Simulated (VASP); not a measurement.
# LaC (Pm-3m) in VASP: a series of runs

LaC is run at these levels: r2SCAN, RPBE+U, PBE; tasks: single point.

Program: VASP 6.6.1. These are calculated values, not measurements. Logs are shortened: lines on timing, memory, paths and dates and some standing lists are left out, and cuts for length are marked.

**1. The cell of the first run**

It takes space group Pm-3m (No. 221, cubic). The conventional cell has a = 3.281 Å, b = 3.281 Å, c = 3.281 Å, α = 90.00°, β = 90.00°, γ = 90.00°. La (site symmetry m-3m) has 8 C at 2.84 Å and 6 La at 3.28 Å within 3.7 Å. C (site symmetry m-3m) has 8 La at 2.84 Å and 6 C at 3.28 Å within 3.7 Å.

**2. Single point, r2SCAN**

Contents of POSCAR:

```
LaC
1.0
    3.2809728104      0.0000000000      0.0000000000
    0.0000000000      3.2809728104      0.0000000000
    0.0000000000      0.0000000000      3.2809728104
La C
1 1
Direct
    0.0000000000      0.0000000000      0.0000000000
    0.5000000000      0.5000000000      0.5000000000
```

Contents of INCAR.step1:

```
SYSTEM = LaC
PREC = Accurate ; ENCUT = 520
ISMEAR = 0 ; SIGMA = 0.05
LREAL = .False. ; LASPH = .True.
NELM = 100 ; NBANDS = 14
GGA = PE ; ALGO = Normal
EDIFF = 1E-4 ; LWAVE = .True.
LCHARG = .False.
```

Contents of INCAR.step2:

```
SYSTEM = LaC
PREC = Accurate ; ENCUT = 520
EDIFF = 1E-6 ; ISMEAR = 0
SIGMA = 0.05 ; LREAL = .False.
LASPH = .True. ; NELM = 100
ALGO = Normal ; ISIF = 2
LWAVE = .False. ; LCHARG = .False.
METAGGA = R2SCAN ; LMIXTAU = .True.
NBANDS = 14 ; ISTART = 1
```

Contents of KPOINTS:

```
Automatic mesh
0
Gamma
  12 12 12
  0 0 0
```

Potentials or basis: VASP PAW PBE potentials, release 64 (La, C).

Run with:

```
$ cat potpaw_PBE.64/La/POTCAR potpaw_PBE.64/C/POTCAR > POTCAR
$ cp INCAR.step1 INCAR
$ mpirun -np 1 vasp_std > vasp.out
$ cp INCAR.step2 INCAR
$ mpirun -np 1 vasp_std > vasp.out
```

OUTCAR:

```text
SYSTEM = LaC
   PREC = Accurate
   ENCUT = 520
   EDIFF = 1E-6
   ISMEAR = 0
   LREAL = .False.
   LASPH = .True.
   NELM = 100
   ISIF = 2
   METAGGA = R2SCAN
   ISTART = 1

 ion  position               nearest neighbor table
   1  0.000  0.000  0.000-   2 2.84   2 2.84   2 2.84   2 2.84   2 2.84   2 2.84   2 2.84   2 2.84

   2  0.500  0.500  0.500-   1 2.84   1 2.84   1 2.84   1 2.84   1 2.84   1 2.84   1 2.84   1 2.84

  LATTYP: Found a simple cubic cell.
 ALAT       =     3.2809728104

  Lattice vectors:

 A1 = (   3.2809728104,   0.0000000000,   0.0000000000)
 A2 = (   0.0000000000,   3.2809728104,   0.0000000000)
 A3 = (   0.0000000000,   0.0000000000,   3.2809728104)

Analysis of symmetry for initial positions (statically):
=====================================================================
 Subroutine PRICEL returns:
 Original cell was already a primitive cell.

 Routine SETGRP: Setting up the symmetry group for a
 simple cubic supercell.

 Subroutine GETGRP returns: Found 48 space group operations
 (whereof 48 operations were pure point group operations)
 out of a pool of 48 trial point group operations.

The static configuration has the point symmetry O_h .

Analysis of symmetry for dynamics (positions and initial velocities):
=====================================================================
 Subroutine PRICEL returns:
 Original cell was already a primitive cell.

 Routine SETGRP: Setting up the symmetry group for a
 simple cubic supercell.

 Subroutine GETGRP returns: Found 48 space group operations
 (whereof 48 operations were pure point group operations)
 out of a pool of 48 trial point group operations.

The dynamic configuration has the point symmetry O_h .

 Subroutine INISYM returns: Found 48 space group operations
 (whereof 48 operations are pure point group operations),
 and found     1 'primitive' translations

----------------------------------------------------------------------------------------

                                     Primitive cell

  volume of cell :      35.3190

  direct lattice vectors                    reciprocal lattice vectors
     3.280972810  0.000000000  0.000000000     0.304787652  0.000000000  0.000000000
     0.000000000  3.280972810  0.000000000     0.000000000  0.304787652  0.000000000
     0.000000000  0.000000000  3.280972810     0.000000000  0.000000000  0.304787652

  length of vectors
     3.280972810  3.280972810  3.280972810     0.304787652  0.304787652  0.304787652

  position of ions in fractional coordinates (direct lattice)
     0.000000000  0.000000000  0.000000000
     0.500000000  0.500000000  0.500000000

  ion indices of the primitive-cell ions
   primitive index   ion index
                 1           1
                 2           2

----------------------------------------------------------------------------------------

 KPOINTS: Automatic mesh

Automatic generation of k-mesh.
 Grid dimensions read from file:
 generate k-points for:   12   12   12

 Generating k-lattice:

  Cartesian coordinates                     Fractional coordinates (reciprocal lattice)
     0.025398971  0.000000000  0.000000000     0.083333333  0.000000000  0.000000000
     0.000000000  0.025398971  0.000000000     0.000000000  0.083333333  0.000000000
     0.000000000  0.000000000  0.025398971     0.000000000  0.000000000  0.083333333

  Length of vectors
     0.025398971  0.025398971  0.025398971

  Shift w.r.t. Gamma in fractional coordinates (k-lattice)
     0.000000000  0.000000000  0.000000000

 Subroutine IBZKPT returns following result:
 ===========================================

 Found     84 irreducible k-points:

 Following reciprocal coordinates:
            Coordinates               Weight
  0.000000  0.000000  0.000000      1.000000
  0.083333  0.000000  0.000000      6.000000
  0.166667  0.000000  0.000000      6.000000
  0.250000  0.000000  0.000000      6.000000
  0.333333  0.000000  0.000000      6.000000
  0.416667  0.000000  0.000000      6.000000
[... 16 lines left out ...]
  0.333333  0.333333  0.000000     12.000000
  0.416667  0.333333  0.000000     24.000000
 [... further k-points ...]
   k-points           NKPTS =     84   k-points in BZ     NKDIM =     84   number of bands    NBANDS=     14
   number of dos      NEDOS =    301   number of ions     NIONS =      2
   total plane-waves  NPLWV =  13824
   dimension x,y,z NGX =    24 NGY =   24 NGZ =   24
   dimension x,y,z NGXF=    48 NGYF=   48 NGZF=   48
   ions per type =               1   1
   NGX,Y,Z   is equivalent  to a cutoff of  12.16, 12.16, 12.16 a.u.
   NGXF,Y,Z  is equivalent  to a cutoff of  24.32, 24.32, 24.32 a.u.
 SYSTEM =  LaC
   PREC   = accura    normal or accurate (medium, high low for compatibility)
   ISTART =      1    job   : 0-new  1-cont  2-samecut
   ICHARG =      0    charge: 1-file 2-atom 10-const
   ISPIN  =      1    spin polarized calculation?
   LNONCOLLINEAR =      F non collinear calculations
   LSORBIT =      F    spin-orbit coupling
   LASPH  =      T    aspherical Exc in radial PAW
   ENCUT  =  520.0 eV  38.22 Ry    6.18 a.u.   6.10  6.10  6.10*2*pi/ulx,y,z
   NELM   =    100;   NELMIN=  2; NELMDL=  0     # of ELM steps
   EDIFF  = 0.1E-05   stopping-criterion for ELM
   LREAL  =      F    real-space projection
[... 7 lines left out ...]
   TEBEG  =    0.0;   TEEND  =   0.0 temperature during run
   PSTRESS=    0.0 pullay stress
   NELECT =      15.0000    total number of electrons
   NUPDOWN=      -1.0000    fix difference up-down
   EMIN   =  10.00;   EMAX   =-10.00  energy-range for DOS
   EFERMI =   0.00;   METHOD = LEGACY
   ISMEAR =     0;   SIGMA  =   0.05  broadening in eV -4-tet -1-fermi 0-gaus
   EFERMI_NEDOS =   21; number of points for ismear=-14 and -15
   IALGO  =     38    algorithm
   IMIX   =      4    mixing-type and parameters
     AMIX     =   0.40;   BMIX     =  1.00
     AMIX_MAG =   1.60;   BMIX_MAG =  1.00
  volume/ion in A,a.u.               =      17.66       119.17
  Fermi-wavevector in a.u.,A,eV,Ry     =   1.230560  2.325420 20.602985  1.514277
  Thomas-Fermi vector in A             =   2.365403
   LORBIT       =      0    0 simple, 1 ext, 2 COOP (PROOUT), +10 PAW based schemes
   METAGGA = R2SCAN    functional components
   LHFCALC =     F    Hartree Fock is set to
   AEXX    =    0.0000 exact exchange contribution
   IVDW    =     0    specifies the selected vdW correction
   LEPSILON=     F    determine dielectric tensor
   LRPA    =     F    only Hartree local field effects (RPA)
 non-spin polarized calculation
 Gauss-broadening in eV      SIGMA  =   0.05
  energy-cutoff  :      520.00
  volume of cell :       35.32
 maximum number of plane-waves:       976
   NGX = 13   NGY = 13   NGZ = 13

 number of electron      15.0000004 magnetization

 Free energy of the ion-electron system (eV)
  ---------------------------------------------------
  ext. energy  EPLUGINS =         0.00000000
  ---------------------------------------------------
  free energy    TOTEN  =       -38.51928344 eV

  energy without entropy =      -38.51691122  energy(sigma->0) =      -38.51809733

 E-fermi :   9.3803     XC(G=0): -11.8142

 val. band max:        9.3707800922   @ k =   0.2500   0.0000   0.0000
 cond. band min:       9.3827403250   @ k =   0.3333   0.3333   0.0833
 fundamental gap:      0.0119602328
 Fermi energy:         9.3802776840

 k-point     1 :       0.0000    0.0000    0.0000
  band No.  band energies     occupation
      1     -24.0947      2.00000
      2      -6.3194      2.00000
      3      -6.3194      2.00000
      4      -6.3194      2.00000
      5      -0.9108      2.00000
      6       8.9132      2.00000
      7       8.9132      2.00000
      8      10.2078      0.00000
      9      10.2078      0.00000
     10      10.2078      0.00000
     11      12.6708      0.00000
     12      12.6708      0.00000
     13      12.6708      0.00000
     14      13.2142      0.00000

 k-point     2 :       0.0833    0.0000    0.0000
  band No.  band energies     occupation
      1     -24.0755      2.00000
      2      -6.5387      2.00000
      3      -6.3011      2.00000
      4      -6.3011      2.00000
      5      -0.7463      2.00000
      6       8.9439      2.00000
      7       8.9680      2.00000
      8      10.1240      0.00000
      9      10.1240      0.00000
     10      10.1719      0.00000
     11      12.6399      0.00000
     12      12.6756      0.00000
     13      12.6756      0.00000
     14      13.1998      0.00000

 k-point     3 :       0.1667    0.0000    0.0000
  band No.  band energies     occupation
      1     -24.0223      2.00000
      2      -7.0785      2.00000
      3      -6.2503      2.00000
      4      -6.2503      2.00000
      5      -0.3387      2.00000
      6       8.5593      2.00000
      7       9.1269      2.00000
      8       9.8863      0.00000
      9       9.8863      0.00000
     10      10.5953      0.00000
     11      12.5470      0.00000
     12      12.6912      0.00000
     13      12.6912      0.00000
     14      13.1614      0.00000
[... 324 lines left out ...]
 k-point    23 :       0.3333    0.3333    0.0000
  band No.  band energies     occupation
      1     -23.6593      2.00000
      2      -7.9445      2.00000
      3      -7.7602      2.00000
      4      -5.9282      2.00000
      5       0.2844      2.00000
      6       7.4053      2.00000
      7       8.8286      2.00000
      8       9.5251      0.00004
      9      11.3830      0.00000
     10      12.4030      0.00000
     11      12.4089      0.00000
     12      12.9204      0.00000
     13      13.0005      0.00000
     14      13.0752      0.00000

 k-point    24 :       0.4167    0.3333    0.0000
  band No.  band energies     occupation
      1     -23.6050      2.00000
      2      -8.2160      2.00000
      3      -7.7289      2.00000
      4      -5.8830      2.00000
      5       0.1081      2.00000
      6       7.6808      2.00000
      7       8.6546      2.00000
      8       9.5864      0.00000
      9      11.3712      0.00000
     10      12.4436      0.00000
     11      12.5653      0.00000
     12      12.9825      0.00000
     13      12.9928      0.00000
     14      13.1387      0.00000

 [... further k-points ...]
[... 5 lines left out ...]
  --------------------------------------------------------------------------------------
  -------------------------------------------------------------------------------------
  Total        0.0347544      0.0347544      0.0347544     -0.0000000      0.0000000     -0.0000000
  in kB        1.5765686      1.5765686      1.5765686     -0.0000000      0.0000000     -0.0000000
  external PRESSURE =       1.5765686 kB  Pullay stress =       0.0000000 kB

 VOLUME and BASIS-vectors are now :
 -----------------------------------------------------------------------------
  energy-cutoff  :      520.00
  volume of cell :       35.32
      direct lattice vectors                 reciprocal lattice vectors
     3.280972810  0.000000000  0.000000000     0.304787652  0.000000000  0.000000000
     0.000000000  3.280972810  0.000000000     0.000000000  0.304787652  0.000000000
     0.000000000  0.000000000  3.280972810     0.000000000  0.000000000  0.304787652

 POSITION                                       TOTAL-FORCE (eV/Angst)
 -----------------------------------------------------------------------------------
      0.00000      0.00000      0.00000         0.000000      0.000000      0.000000
      1.64049      1.64049      1.64049         0.000000      0.000000      0.000000
 -----------------------------------------------------------------------------------
    total drift:                               -0.000000      0.000000      0.000000

  FREE ENERGIE OF THE ION-ELECTRON SYSTEM (eV)
  ---------------------------------------------------
  free  energy   TOTEN  =       -38.5192834422 eV

  energy  without entropy=      -38.5169112222  energy(sigma->0) =      -38.51809733
```

It took 91 s on 1 thread of Intel Xeon 8481C, shared host; peak memory 0.19 GiB.

What came out:

```
Free energy            : -38.5193 eV
Pressure               : 0.2 GPa
Band gap on the k mesh : zero (an odd number of electrons rules out a gap without spin polarisation)
```

Caveat: the PAW data sets were made with another functional, which shifts forces and pressure a little; spin-orbit coupling is left out, which moves the levels of the heavy elements; an odd number of electrons without spin polarisation forces a metal; a magnetic or distorted state may lie lower.

**3. Single point, RPBE+U**

Contents of INCAR:

```
SYSTEM = LaC
ALGO = Normal ; EDIFF = 1E-6
ENCUT = 520 ; GGA = RP
ISIF = 2 ; ISMEAR = 0
LASPH = .True. ; LCHARG = .True.
LDAU = .True. ; LDAUJ = 0 0
LDAUL = 3 -1 ; LDAUPRINT = 1
LDAUTYPE = 2 ; LDAUU = 3 0
LELF = .True. ; LMAXMIX = 6
LREAL = .False. ; LVHAR = .True.
LWAVE = .False. ; NBANDS = 14
NELM = 150 ; PREC = Accurate
SIGMA = 0.05
```

Contents of KPOINTS:

```
k-points
0
Gamma
  12 12 12
  0 0 0
```

POSCAR is that of step 2.

Potentials or basis: VASP PAW PBE potentials, release 64 (La, C).

Run with:

```
$ cat potpaw_PBE.64/La/POTCAR potpaw_PBE.64/C/POTCAR > POTCAR
$ mpirun -np 1 vasp_std > vasp.out
```

Run time: 26 s. Hardware: 1 thread of Intel Xeon 8481C, shared host; peak memory 0.18 GiB.

The run converged. Its results:

- Free energy: -11.6508 eV
- Pressure: 4.8 GPa
- Band gap on the k mesh: zero (an odd number of electrons rules out a gap without spin polarisation)

Levels at points of the mesh, in eV from the Fermi level:
| k point | band 4 | band 5 | band 6 | band 7 | band 8 | band 9 | band 10 | band 11 | band 12 | band 13 |
| --- | --- | --- | --- | --- | --- | --- | --- | --- | --- | --- |
| (0.00, 0.00, 0.00) | -15.22 | -9.75 | -0.75 | -0.75 | 0.88 | 0.88 | 0.88 | 3.91 | 3.91 | 3.91 |
| (0.50, 0.00, 0.00) | -14.94 | -7.65 | -3.36 | -0.56 | -0.56 | 0.31 | 3.07 | 3.74 | 4.01 | 4.01 |
| (0.50, 0.50, 0.00) | -14.73 | -9.20 | -0.69 | -0.69 | 0.70 | 1.06 | 3.63 | 3.90 | 3.90 | 3.91 |
| (0.50, 0.50, 0.50) | -16.62 | -7.83 | -3.98 | -3.98 | -3.98 | 4.03 | 4.03 | 4.03 | 4.48 | 4.48 |

Eigenvalues of the final occupation matrices:
```csv
site,spin,trace,eigenvalues
site 1 f,1,0.08,0.01 0.01 0.01 0.01 0.01 0.01 0.02
site 1 f,2,0.08,0.01 0.01 0.01 0.01 0.01 0.01 0.02
```

Caveat: the cell stands under pressure; the PAW data sets were made with another functional, which shifts forces and pressure a little; spin-orbit coupling is left out, which moves the levels of the heavy elements; an odd number of electrons without spin polarisation forces a metal; a magnetic or distorted state may lie lower; U without spin polarisation on a metal has little footing; the U is typed as a test and isn't derived for this compound.

(Continued in part 2 of 2.)

The gap in the log of VASP goes by the Fermi energy; the results here count the filled bands.